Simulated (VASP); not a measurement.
# AcP (F-43m) in VASP: further runs

AcP is run at these levels: PBEsol; tasks: single point.

Program: VASP 6.6.1. These are calculated values, not measurements. Logs are shortened: lines on timing, memory, paths and dates and some standing lists are left out, and cuts for length are marked.

## 1. The cell of the first run

Symmetry: F-43m, No. 216, cubic system. Conventional cell: a = 6.783 Å, b = 6.783 Å, c = 6.783 Å, α = 90.00°, β = 90.00°, γ = 90.00°. Within 3.9 Å of Ac (site symmetry -43m) lie 4 P at 2.94 Å. Within 3.9 Å of P (site symmetry -43m) lie 4 Ac at 2.94 Å.

## 2. Single point, PBEsol

Input file INCAR:

```
PREC = Accurate
ENCUT = 520
EDIFF = 1E-6
ISMEAR = 0
SIGMA = 0.05
LREAL = F
LASPH = T
NELM = 80
ALGO = Normal
ISIF = 2
LWAVE = F
LCHARG = F
GGA = PS
NBANDS = 15
```

Input file KPOINTS:

```
Automatic mesh
0
Gamma
  6 6 6
```

Input file POSCAR:

```
AcP
1.0
    0.0000000000      3.3913316794      3.3913316794
    3.3913316794      0.0000000000      3.3913316794
    3.3913316794      3.3913316794      0.0000000000
Ac P
1 1
Direct
    0.0000000000      0.0000000000      0.0000000000
    0.2500000000      0.2500000000      0.2500000000
```

Potentials or basis: VASP PAW PBE potentials, release 64 (Ac, P).

Run with:

```console
$ cat potpaw_PBE.64/Ac/POTCAR potpaw_PBE.64/P/POTCAR > POTCAR
$ mpirun -np 1 vasp_std > vasp.out
```

OUTCAR:

```text
PREC = Accurate
   ENCUT = 520
   EDIFF = 1E-6
   ISMEAR = 0
   LREAL = F
   LASPH = T
   NELM = 80
   ISIF = 2
   GGA = PS

 ion  position               nearest neighbor table
   1  0.000  0.000  0.000-   2 2.94   2 2.94   2 2.94   2 2.94
   2  0.250  0.250  0.250-   1 2.94   1 2.94   1 2.94   1 2.94

  LATTYP: Found a face centered cubic cell.
 ALAT       =     6.7826633588

  Lattice vectors:

 A1 = (   0.0000000000,   3.3913316794,   3.3913316794)
 A2 = (   3.3913316794,   0.0000000000,   3.3913316794)
 A3 = (   3.3913316794,   3.3913316794,   0.0000000000)

Analysis of symmetry for initial positions (statically):
=====================================================================
 Subroutine PRICEL returns:
 Original cell was already a primitive cell.

 Routine SETGRP: Setting up the symmetry group for a
 face centered cubic supercell.

 Subroutine GETGRP returns: Found 24 space group operations
 (whereof 24 operations were pure point group operations)
 out of a pool of 48 trial point group operations.

The static configuration has the point symmetry T_d .

Analysis of symmetry for dynamics (positions and initial velocities):
=====================================================================
 Subroutine PRICEL returns:
 Original cell was already a primitive cell.

 Routine SETGRP: Setting up the symmetry group for a
 face centered cubic supercell.

 Subroutine GETGRP returns: Found 24 space group operations
 (whereof 24 operations were pure point group operations)
 out of a pool of 48 trial point group operations.

The dynamic configuration has the point symmetry T_d .

 Subroutine INISYM returns: Found 24 space group operations
 (whereof 24 operations are pure point group operations),
 and found     1 'primitive' translations

----------------------------------------------------------------------------------------

                                     Primitive cell

  volume of cell :      78.0083

  direct lattice vectors                    reciprocal lattice vectors
     0.000000000  3.391331679  3.391331679    -0.147434709  0.147434709  0.147434709
     3.391331679  0.000000000  3.391331679     0.147434709 -0.147434709  0.147434709
     3.391331679  3.391331679  0.000000000     0.147434709  0.147434709 -0.147434709

  length of vectors
     4.796067256  4.796067256  4.796067256     0.255364407  0.255364407  0.255364407

  position of ions in fractional coordinates (direct lattice)
     0.000000000  0.000000000  0.000000000
     0.250000000  0.250000000  0.250000000

  ion indices of the primitive-cell ions
   primitive index   ion index
                 1           1
                 2           2

----------------------------------------------------------------------------------------

 KPOINTS: Automatic mesh

Automatic generation of k-mesh.
 Grid dimensions read from file:
 generate k-points for:    6    6    6

 Generating k-lattice:

  Cartesian coordinates                     Fractional coordinates (reciprocal lattice)
    -0.024572452  0.024572452  0.024572452     0.166666667  0.000000000  0.000000000
     0.024572452 -0.024572452  0.024572452     0.000000000  0.166666667  0.000000000
     0.024572452  0.024572452 -0.024572452     0.000000000  0.000000000  0.166666667

  Length of vectors
     0.042560735  0.042560735  0.042560735

  Shift w.r.t. Gamma in fractional coordinates (k-lattice)
     0.000000000  0.000000000  0.000000000

 Subroutine IBZKPT returns following result:
 ===========================================

 Found     16 irreducible k-points:

 Following reciprocal coordinates:
            Coordinates               Weight
  0.000000  0.000000  0.000000      1.000000
  0.166667  0.000000  0.000000      8.000000
  0.333333  0.000000  0.000000      8.000000
  0.500000  0.000000  0.000000      4.000000
  0.166667  0.166667  0.000000      6.000000
  0.333333  0.166667  0.000000     24.000000
[... 8 lines left out ...]
 -0.333333  0.333333  0.166667     24.000000
 -0.333333  0.500000  0.166667     12.000000
   k-points           NKPTS =     16   k-points in BZ     NKDIM =     16   number of bands    NBANDS=     15
   number of dos      NEDOS =    301   number of ions     NIONS =      2
   total plane-waves  NPLWV =  46656
   dimension x,y,z NGX =    36 NGY =   36 NGZ =   36
   dimension x,y,z NGXF=    72 NGYF=   72 NGZF=   72
   ions per type =               1   1
   NGX,Y,Z   is equivalent  to a cutoff of  12.48, 12.48, 12.48 a.u.
   NGXF,Y,Z  is equivalent  to a cutoff of  24.96, 24.96, 24.96 a.u.
 SYSTEM =  unknown system
   PREC   = accura    normal or accurate (medium, high low for compatibility)
   ISTART =      0    job   : 0-new  1-cont  2-samecut
   ICHARG =      2    charge: 1-file 2-atom 10-const
   ISPIN  =      1    spin polarized calculation?
   LNONCOLLINEAR =      F non collinear calculations
   LSORBIT =      F    spin-orbit coupling
   LASPH  =      T    aspherical Exc in radial PAW
   ENCUT  =  520.0 eV  38.22 Ry    6.18 a.u.   8.92  8.92  8.92*2*pi/ulx,y,z
   NELM   =     80;   NELMIN=  2; NELMDL= -5     # of ELM steps
   EDIFF  = 0.1E-05   stopping-criterion for ELM
   LREAL  =      F    real-space projection
   EDIFFG = 0.1E-04   stopping-criterion for IOM
   NSW    =      0    number of steps for IOM
   IBRION =     -1    ionic relax: 0-MD 1-quasi-New 2-CG
   NFREE  =      0    steps in history (QN), initial steepest desc. (CG)
   ISIF   =      2    stress and relaxation
   ISYM   =      2    0-nonsym 1-usesym 2-fastsym
   POTIM  = 0.5000    time-step for ionic-motion
   TEBEG  =    0.0;   TEEND  =   0.0 temperature during run
   PSTRESS=    0.0 pullay stress
   NELECT =      16.0000    total number of electrons
   NUPDOWN=      -1.0000    fix difference up-down
   EMIN   =  10.00;   EMAX   =-10.00  energy-range for DOS
[... 5 lines left out ...]
     AMIX     =   0.40;   BMIX     =  1.00
     AMIX_MAG =   1.60;   BMIX_MAG =  1.00
  volume/ion in A,a.u.               =      39.00       263.21
  Fermi-wavevector in a.u.,A,eV,Ry     =   0.965461  1.824456 12.682183  0.932114
  Thomas-Fermi vector in A             =   2.095179
   LORBIT       =      0    0 simple, 1 ext, 2 COOP (PROOUT), +10 PAW based schemes
   GGA     = PS    functional components
   LHFCALC =     F    Hartree Fock is set to
   AEXX    =    0.0000 exact exchange contribution
   IVDW    =     0    specifies the selected vdW correction
   LEPSILON=     F    determine dielectric tensor
   LRPA    =     F    only Hartree local field effects (RPA)
 non-spin polarized calculation
 Gauss-broadening in eV      SIGMA  =   0.05
  energy-cutoff  :      520.00
  volume of cell :       78.01
 maximum number of plane-waves:      2126
   NGX = 17   NGY = 17   NGZ = 17

 number of electron      16.0000001 magnetization

 Free energy of the ion-electron system (eV)
  ---------------------------------------------------
  ext. energy  EPLUGINS =         0.00000000
  ---------------------------------------------------
  free energy    TOTEN  =       -12.18204533 eV

  energy without entropy =      -12.18204533  energy(sigma->0) =      -12.18204533

 E-fermi :   3.4973     XC(G=0):  -8.4734

 val. band max:        3.2124702799   @ k =   0.5000   0.5000   0.0000
 cond. band min:       4.4157583728   @ k =   0.0000   0.0000   0.0000
 fundamental gap:      1.2032880929
 Fermi energy:         3.4972929783

 k-point     1 :       0.0000    0.0000    0.0000
  band No.  band energies     occupation
      1     -31.0972      2.00000
      2     -10.8148      2.00000
      3     -10.8148      2.00000
      4     -10.8148      2.00000
      5      -5.4080      2.00000
      6       1.8966      2.00000
      7       1.8966      2.00000
      8       1.8966      2.00000
      9       4.4158      0.00000
     10       6.5246      0.00000
     11       6.5246      0.00000
     12       8.0393      0.00000
     13       8.0393      0.00000
     14       8.0393      0.00000
     15       9.8370      0.00000

 k-point     2 :       0.1667    0.0000    0.0000
  band No.  band energies     occupation
      1     -31.0949      2.00000
      2     -10.9397      2.00000
      3     -10.8280      2.00000
      4     -10.8280      2.00000
      5      -5.1938      2.00000
      6       1.6656      2.00000
      7       2.0147      2.00000
      8       2.0147      2.00000
      9       5.1915      0.00000
     10       6.2528      0.00000
     11       6.2528      0.00000
     12       7.8610      0.00000
     13       8.6177      0.00000
     14       8.6177      0.00000
     15       9.6651      0.00000

 k-point     3 :       0.3333    0.0000    0.0000
  band No.  band energies     occupation
      1     -31.0901      2.00000
      2     -11.1661      2.00000
      3     -10.8541      2.00000
      4     -10.8541      2.00000
      5      -4.8144      2.00000
      6       1.6986      2.00000
      7       2.2229      2.00000
      8       2.2229      2.00000
      9       6.0757      0.00000
     10       6.3155      0.00000
     11       6.3155      0.00000
     12       7.5651      0.00000
     13       8.7609      0.00000
     14       8.7609      0.00000
     15       8.7805      0.00000
[... 199 lines left out ...]
 k-point    15 :      -0.3333    0.3333    0.1667
  band No.  band energies     occupation
      1     -31.0854      2.00000
      2     -11.2294      2.00000
      3     -11.0025      2.00000
      4     -10.9169      2.00000
      5      -4.4116      2.00000
      6       1.8266      2.00000
      7       2.1364      2.00000
      8       2.9463      2.00000
      9       4.8665      0.00000
     10       6.2226      0.00000
     11       7.0397      0.00000
     12       8.1592      0.00000
     13       8.6824      0.00000
     14       8.9888      0.00000
     15       9.4122      0.00000

 k-point    16 :      -0.3333    0.5000    0.1667
  band No.  band energies     occupation
      1     -31.0846      2.00000
      2     -11.2499      2.00000
      3     -10.9937      2.00000
      4     -10.9474      2.00000
      5      -4.3479      2.00000
      6       1.4468      2.00000
      7       2.5333      2.00000
      8       3.2043      2.00000
      9       4.6654      0.00000
     10       6.1433      0.00000
     11       7.5474      0.00000
     12       7.6395      0.00000
     13       8.9280      0.00000
     14       9.0274      0.00000
     15       9.4300      0.00000

------------------------ aborting loop because EDIFF is reached ----------------------------------------

  FORCE on cell =-STRESS in cart. coord.  units (eV):
  Direction    XX          YY          ZZ          XY          YZ          ZX
  --------------------------------------------------------------------------------------
  -------------------------------------------------------------------------------------
  Total        0.0392866      0.0392866      0.0392866      0.0000000      0.0000000     -0.0000000
  in kB        0.8068900      0.8068900      0.8068900      0.0000000      0.0000000     -0.0000000
  external PRESSURE =       0.8068900 kB  Pullay stress =       0.0000000 kB

 VOLUME and BASIS-vectors are now :
 -----------------------------------------------------------------------------
  energy-cutoff  :      520.00
  volume of cell :       78.01
      direct lattice vectors                 reciprocal lattice vectors
     0.000000000  3.391331679  3.391331679    -0.147434709  0.147434709  0.147434709
     3.391331679  0.000000000  3.391331679     0.147434709 -0.147434709  0.147434709
     3.391331679  3.391331679  0.000000000     0.147434709  0.147434709 -0.147434709

 POSITION                                       TOTAL-FORCE (eV/Angst)
 -----------------------------------------------------------------------------------
      0.00000      0.00000      0.00000        -0.000000     -0.000000     -0.000000
      1.69567      1.69567      1.69567         0.000000      0.000000      0.000000
 -----------------------------------------------------------------------------------
    total drift:                                0.000000      0.000000      0.000000

  FREE ENERGIE OF THE ION-ELECTRON SYSTEM (eV)
  ---------------------------------------------------
  free  energy   TOTEN  =       -12.1820453318 eV

  energy  without entropy=      -12.1820453318  energy(sigma->0) =      -12.18204533
```

It took 53 s on 1 thread of AMD EPYC 7R43 (Zen 3), shared host; peak memory 0.18 GiB.

What came out:

```
Free energy            : -12.1820 eV
Pressure               : 0.1 GPa
Band gap on the k mesh : 1.20 eV (least direct gap 1.46 eV)
```

Caveat: the PAW data sets were made with another functional, which shifts forces and pressure a little; spin-orbit coupling is left out, which moves the levels of the heavy elements. A k mesh can miss the band edges.

## 3. Single point, PBEsol

This run uses another cell than the first one, of 47.82 Å³/atom.

Input file INCAR:

```
SYSTEM = AcP
ALGO = Fast
EDIFF = 1E-6
ENCUT = 520
GGA = PS
ISIF = 2
ISMEAR = 0
LASPH = .True.
LCHARG = .False.
LREAL = .False.
LWAVE = .False.
NBANDS = 15
NELM = 80
PREC = Accurate
SIGMA = 0.05
```

Input file KPOINTS:

```
k-points
0
Gamma
  4 4 4
  0 0 0
```

Input file POSCAR:

```
AcP
1.0
    0.0000000000      3.6298165637      3.6298165637
    3.6298165637      0.0000000000      3.6298165637
    3.6298165637      3.6298165637      0.0000000000
Ac P
1 1
Direct
    0.0000000000      0.0000000000      0.0000000000
    0.2500000000      0.2500000000      0.2500000000
```

Potentials or basis: VASP PAW PBE potentials, release 64 (Ac, P).

Run with:

```console
$ cat potpaw_PBE.64/Ac/POTCAR potpaw_PBE.64/P/POTCAR > POTCAR
$ mpirun -np 1 vasp_std > vasp.out
```

It took 58 s on 1 thread of AMD EPYC 7R43 (Zen 3), shared host; peak memory 0.2 GiB.

The run converged. Its results:

```yaml
Free_energy: -11.7863 eV
Pressure: -6.2 GPa
Band_gap_on_the_k_mesh: 1.06 eV (least direct gap 1.53 eV)
```

Levels at points of the mesh, in eV from the valence-band top:
```tsv
k point	band 6	band 7	band 8	band 9	band 10	band 11
(0.00, 0.00, 0.00)	-0.88	-0.88	-0.88	1.06	3.12	3.12
(0.50, 0.00, 0.00)	-1.15	-0.58	-0.58	2.79	3.25	3.37
(0.50, 0.50, 0.00)	-1.67	-0.01	-0.01	1.58	2.79	4.13
```

Caveat: the cell stands under tension; the PAW data sets were made with another functional, which shifts forces and pressure a little; spin-orbit coupling is left out, which moves the levels of the heavy elements.
